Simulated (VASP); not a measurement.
Crystal: Mg3Cd2Te3.

```
Mg Cd Te
1.0
     8.60000    0.00000    0.00000
    -4.30000    7.44782    0.00000
     0.00000    0.00000    6.02000
Mg Cd Te
6 4 6
Direct
  0.76400 0.76400 0.25000
  0.00000 0.23600 0.25000
  0.23600 0.00000 0.25000
  0.76400 0.00000 0.75000
  0.23600 0.23600 0.75000
  0.00000 0.76400 0.75000
  0.66667 0.33333 0.50000
  0.66667 0.33333 0.00000
  0.33333 0.66667 0.00000
  0.33333 0.66667 0.50000
  0.00000 0.59900 0.25000
  0.59900 0.00000 0.25000
  0.40100 0.40100 0.25000
  0.00000 0.40100 0.75000
  0.40100 0.00000 0.75000
  0.59900 0.59900 0.75000
```

* Program: VASP 6.6.1
* Task: relaxation of cell and atoms
* Functional: PBE
* Potentials or basis: VASP PAW PBE potentials, release 64 (Mg, Cd, Te)
* Cutoff: 600 eV
* k mesh: 2 × 2 × 3
* Occupations: gaussian, width 0.2 eV
* Spin: no spin polarisation

At the start: pressure 6.4 GPa; volume 24.10 Å³/atom.

Task: Where does the relaxation end?

Result: Over 29 steps the energy falls by 343.9 meV/atom and the volume is 32.29 Å³/atom (+34.0 %); space group P6_3/mcm (No. 193, to 0.1 Å) before and after.

The path:
| step | energy change (eV) | largest force (eV/Å) | pressure (GPa) | volume (Å³) |
| --- | --- | --- | --- | --- |
| 1 | 0.0000 | 1.1208 | 6.42 | 385.59 |
| 2 | -1.2253 | 0.8346 | -0.58 | 442.01 |
| 3 | -1.2274 | 0.8392 | -0.81 | 444.61 |
| 4 | -1.4751 | 0.7328 | -0.55 | 442.35 |
| 5 | -1.9097 | 0.3366 | 1.00 | 435.33 |
| 6 | -1.9196 | 0.1946 | 1.48 | 433.60 |
| 7 | -2.0855 | 0.2263 | 0.85 | 445.28 |
| 8 | -2.2652 | 0.3216 | 0.09 | 467.40 |
| 9 | -2.7328 | 0.4784 | -0.37 | 513.78 |
| 10 | -2.0547 | 0.7906 | -0.64 | 615.36 |
| 11 | -2.8747 | 0.3545 | -0.36 | 543.83 |
| 12 | -3.1810 | 0.2246 | -0.93 | 557.76 |
| 13 | -3.6926 | 0.2274 | -2.01 | 597.92 |
| 14 | -4.6385 | 0.4913 | -1.28 | 572.48 |
| 15 | 0.9002 | 1.3439 | 10.99 | 500.42 |
| 16 | -4.7960 | 0.5263 | -0.95 | 565.97 |
| 17 | -4.8436 | 0.7463 | 0.90 | 546.92 |
| 18 | -4.9225 | 0.6510 | -0.19 | 556.84 |
| 19 | -4.9266 | 0.6538 | -0.03 | 555.28 |
| 20 | -5.0825 | 0.5057 | -0.17 | 554.90 |
| 21 | -5.2060 | 0.3398 | -0.25 | 554.25 |
| 22 | -5.1308 | 0.2360 | -0.27 | 552.54 |
| 23 | -5.2269 | 0.1949 | -0.29 | 553.71 |
| 24 | -5.3521 | 0.1333 | -0.55 | 546.76 |
| 25 | -5.4340 | 0.0709 | -0.64 | 539.72 |
| 26 | -5.4452 | 0.2150 | -0.91 | 525.64 |
| 27 | -5.4669 | 0.0901 | -0.78 | 532.68 |
| 28 | -5.4870 | 0.0867 | 0.56 | 506.28 |
| 29 | -5.5025 | 0.0502 | 0.00 | 516.64 |

Final structure:
```
Mg Cd Te
1.0
    10.29363    0.00000    0.00000
    -5.14681    8.91454    0.00000
     0.00000    0.00000    5.63010
Mg Cd Te
6 4 6
Direct
  0.75297 0.75297 0.25000
  0.00000 0.24703 0.25000
  0.24703 0.00000 0.25000
  0.75297 0.00000 0.75000
  0.24703 0.24703 0.75000
  0.00000 0.75297 0.75000
  0.66667 0.33333 0.50000
  0.66667 0.33333 0.00000
  0.33333 0.66667 0.00000
  0.33333 0.66667 0.50000
  0.00000 0.69650 0.25000
  0.69650 0.00000 0.25000
  0.30350 0.30350 0.25000
  0.00000 0.30350 0.75000
  0.30350 0.00000 0.75000
  0.69650 0.69650 0.75000
```

Caveat: the k points lie up to 0.37 Å⁻¹ apart in the final cell, too coarse for converged energies and pressures of a metal; the volume moved by over 15 % at a fixed basis, so the end points are rough; the relaxation stopped at a loose force limit of 0.08 eV/Å, so its end isn't a converged minimum.

The PBE cell relaxation behind this (16 atoms in its input) took 51 min of wall time on one MPI rank of Intel Xeon Platinum 8559C (Emerald Rapids). The command was `mpirun -np 1 vasp_std > vasp.out`. The host was shared with other jobs, which can slow a run.
